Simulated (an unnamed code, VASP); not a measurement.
One calculation of InGa3N4, two programs

The input POSCAR:

```
InGa3N4
1.0
    3.2232203480      0.0000000000      0.0000000000
    0.0000000000      6.4871590710      0.0000000000
    0.0000000000      0.0000000000      4.5755831523
Ga N In
3 4 1
Direct
    0.0000000000      0.7598914824     -0.0003058212
    0.5000000000      0.0000000000      0.4971145819
    0.0000000000      0.2401085176     -0.0003058212
    0.5000000000      0.7684737589      0.2356123683
    0.0000000000      0.0000000000      0.7396601746
    0.5000000000      0.2315262411      0.2356123683
    0.0000000000      0.5000000000      0.7940316134
    0.5000000000      0.5000000000      0.4985805360
```

File INCAR.step1:

```
PREC = Accurate
ENCUT = 660
ISMEAR = 0
SIGMA = 0.01
LREAL = False
LASPH = True
NELM = 120
NBANDS = 46
GGA = PE
ALGO = Normal
EDIFF = 1E-5
LWAVE = True
LCHARG = False
GGA_COMPAT = False
```

The input INCAR.step2:

```
PREC = Accurate
ENCUT = 660
EDIFF = 1E-6
ISMEAR = 0
SIGMA = 0.01
LREAL = False
LASPH = True
NELM = 120
ALGO = Normal
ISIF = 2
LWAVE = False
LCHARG = True
METAGGA = R2SCAN
LMIXTAU = True
LELF = True
LVHAR = True
NBANDS = 46
ISTART = 1
GGA_COMPAT = False
```

Contents of KPOINTS:

```
Automatic mesh
0
Gamma
  6 4 4
```

Input for the unnamed code:

```yaml
crystal:
  lattice:
    - [3.223220348, 0.0, 0.0]
    - [0.0, 6.487159071, 0.0]
    - [0.0, 0.0, 4.5755831523]
  atoms:
    - { symbol: Ga, position: [0.0, 0.7598914824, -0.0003058212] }
    - { symbol: "N", position: [0.5, 0.7684737589, 0.2356123683] }
    - { symbol: Ga, position: [0.5, 0.0, 0.4971145819] }
    - { symbol: "N", position: [0.0, 0.0, 0.7396601746] }
    - { symbol: Ga, position: [0.0, 0.2401085176, -0.0003058212] }
    - { symbol: "N", position: [0.5, 0.2315262411, 0.2356123683] }
    - { symbol: In, position: [0.5, 0.5, 0.498580536] }
    - { symbol: "N", position: [0.0, 0.5, 0.7940316134] }
kpoints:
  mp_grid: { grid: [6, 4, 4] }
hamiltonian:
  xc: r2scan
scf:
  occupations: { method: fixed }
  n_extra_bands: 6
output:
  forces: true
  stress: true
  eigenvalues: true
```

Alike in both runs: task single point; functional r2SCAN; k mesh 6 × 4 × 4; no spin polarisation.

|  | VASP | unnamed code |
| --- | --- | --- |
| version | VASP 6.6.1 | unnamed code |
| potentials or method | VASP PAW PBE potentials, release 64 (Ga_d, N, In_d) | plane waves, PAW |
| plane-wave cutoff (eV) | 660 | 500 |
| occupations | gaussian, width 0.01 eV | fixed |
| valence electrons in the cell | 72 | 72 |

VASP gave:

```
gap on the k mesh at the Fermi level (eV) : 1.42
pressure (GPa)                            : 6.8
rms of the force components (eV/Å)        : 0.028
```

Question: What did the unnamed code give for the same quantities?

Answer: gap on the k mesh at the Fermi level (eV): 1.42; pressure (GPa): 5.8; rms of the force components (eV/Å): 0.027.

VASP's potentials were made for PBE, not for r2SCAN.

Run times:

|  | unnamed code | VASP |
| --- | --- | --- |
| wall time | 16 s | not given |
| run on | 2 threads | 1 core |
| processor | Arm Neoverse V1 | virtual AMD Turin |
| launch command | `dft run input.yaml --threads 2 --pin off --max-ram 3686MiB --backend cpu --events-out ev --progress --plain --runs-dir out` | `mpirun -np 1 vasp_std > vasp.out` |

Each time is that of a single run on a host shared with other jobs, which can slow it. A run may also have computed things that aren't shown. The unnamed code was a development build. These times show the scale of the cost.
